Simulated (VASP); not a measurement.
Set up this calculation in VASP 6.6.1, as the native input.

```
Task                   : single point
Functional             : PBE
Potentials or basis    : VASP PAW PBE potentials, release 64 (B, Ru_pv, Pd)
Cutoff                 : 500 eV
k mesh                 : 6 × 6 × 6
Occupations            : gaussian, width 0.1 eV
Spin                   : no spin polarisation
Dipole correction      : no
Further INCAR settings : ALGO = Normal; EDIFF = 1e-06; NBANDS = 34
```

The structure of B4PdRu2 lies in POSCAR:

```
B4PdRu2
1.0
   -2.4757961650      2.4757961650      2.7667915406
    2.4757961650     -2.4757961650      2.7667915406
    2.4757961650      2.4757961650     -2.7667915406
B Ru Pd
4 2 1
Direct
    0.3232687123      0.3232687123      0.6465374245
    0.3232687123      0.6767312877      0.0000000000
    0.6767312877      0.6767312877      0.3534625755
    0.6767312877      0.3232687123      0.0000000000
    0.7500000000      0.2500000000      0.5000000000
    0.2500000000      0.7500000000      0.5000000000
    0.0000000000      0.0000000000      0.0000000000
```

The cell was generated, and may not be a known phase.

The input as run:

INCAR

```
PREC = Accurate
ENCUT = 500
EDIFF = 1E-6
ISMEAR = 0
SIGMA = 0.1
LREAL = F
LASPH = T
NELM = 120
ALGO = Normal
ISIF = 2
LWAVE = F
LCHARG = T
GGA = PE
LELF = T
LVHAR = T
NBANDS = 34
GGA_COMPAT = F
```

KPOINTS

```
Automatic mesh
0
Gamma
  6 6 6
```

Potentials or basis: VASP PAW PBE potentials, release 64 (B, Ru_pv, Pd).

Command:

```bash
$ cat potpaw_PBE.64/B/POTCAR potpaw_PBE.64/Ru_pv/POTCAR potpaw_PBE.64/Pd/POTCAR > POTCAR
$ mpirun -np 1 vasp_std > vasp.out
```

Results of the run:

```yaml
Pressure: -0.3 GPa
Largest_force: 0.036 eV/Å
Band_gap_on_the_k_mesh: zero (bands 25 and 26 overlap by 1.84 eV)
```

Wall time 71 s on 1 thread of Intel Xeon 8481C, with other jobs on the host, peak memory 0.24 GiB.
